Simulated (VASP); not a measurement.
Here is a VASP 6.6.1 calculation.

Contents of INCAR:

```
  PREC = Accurate
  ENCUT = 500
  EDIFF = 1E-6
  ISMEAR = 0
  SIGMA = 0.01
  LREAL = F
  LASPH = T
  NELM = 120
  ALGO = Normal
  ISIF = 2
  LWAVE = F
  LCHARG = T
  GGA = PS
  LELF = T
  LVHAR = T
  NBANDS = 16
  GGA_COMPAT = F
```

File KPOINTS:

```
Automatic mesh
0
Gamma
  4 4 4
```

Contents of POSCAR:

```
GaAs
1.0
    0.0143870397      2.8434264529      2.8169255544
    2.8434264529      0.0143870397      2.8169255544
    2.8578134926      2.8578134926      0.0000000000
Ga As
1 1
Direct
    0.0007053468      0.0007053468     -0.0007053468
    0.2492946532      0.2492946532      0.2507053468
```

Potentials or basis: VASP PAW PBE potentials, release 64 (Ga_d, As).

Run with:

```sh
$ cat potpaw_PBE.64/Ga_d/POTCAR potpaw_PBE.64/As/POTCAR > POTCAR
$ mpirun -np 1 vasp_std > vasp.out
```

**Question.** Predict the largest force.

**Answer.** 0.006 eV/Å.

**Question.** Predict the band gap on the k mesh.

**Answer.** 0.34 eV, direct.

**Question.** Predict the pressure.

**Answer.** 0.0 GPa.

Stress tensor (GPa, compression positive):
```
-0.17 -0.51  0.00
-0.51 -0.17  0.00
 0.00  0.00  0.40
```

Caveat: the k points lie up to 0.48 Å⁻¹ apart; the PAW data sets were made with another functional, which shifts forces and pressure a little. A k mesh can miss the band edges.

Time and hardware: the PBEsol single point behind this (2 atoms in its input) took 18 s (wall time) on one MPI rank of Intel Xeon 6975P-C. The host was shared with other jobs.
